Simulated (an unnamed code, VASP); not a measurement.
**TlO2: VASP beside the unnamed code**

```
Tl O
1.0
     0.00000    4.50473    4.24905
     3.43326    0.00000    4.24905
     3.43326    4.50473    0.00000
Tl O
2 4
Direct
  0.25003 0.25003 0.74997
  0.74997 0.74997 0.25003
  0.32382 0.67618 0.32382
  0.67618 0.32382 0.67618
  0.82391 0.17609 0.82391
  0.17609 0.82391 0.17609
```

Alike in both runs: functional PBE; k mesh 4 × 4 × 4; occupations gaussian, width 0.1 eV; no spin polarisation.

The unnamed code relaxed the structure, and its values are those at the end. VASP's run is a single point on that final structure, the one shown.

|  | VASP | unnamed code |
| --- | --- | --- |
| version | VASP 6.6.1 | unnamed code |
| potentials or method | VASP PAW PBE potentials, release 64 (Tl_d, O_h) | scalar-relativistic, plane waves, PAW |
| plane-wave cutoff (eV) | 1340 | 420 |
| valence electrons in the cell | 50 | 50 |

The unnamed code gave:

* gap on the k mesh at the Fermi level (eV): none
* pressure (GPa): -0.1
* rms of the force components (eV/Å): 0.000

Task: Which values does VASP return?

Result: gap on the k mesh at the Fermi level (eV): none; pressure (GPa): -0.2; rms of the force components (eV/Å): 0.003.

A gap of «none» marks a metal or a gap that the smearing closes. With one functional, cell and mesh, what is left measures potentials, basis and numerics.

Neither program's run includes spin-orbit coupling.

Time and hardware:

- unnamed code: 27 s of wall time on 1 thread of an Intel Xeon 6975P-C (Granite Rapids), started by `dft run input.yaml --threads 1 --pin off --max-ram 2560MiB --backend cpu --events-out ev --progress --plain --runs-dir out`.

Each run was timed once on a host shared with other jobs, which can slow it. The unnamed code's time covers its whole relaxation, of 13 steps. The unnamed code was a development build. These times show the scale of the cost.
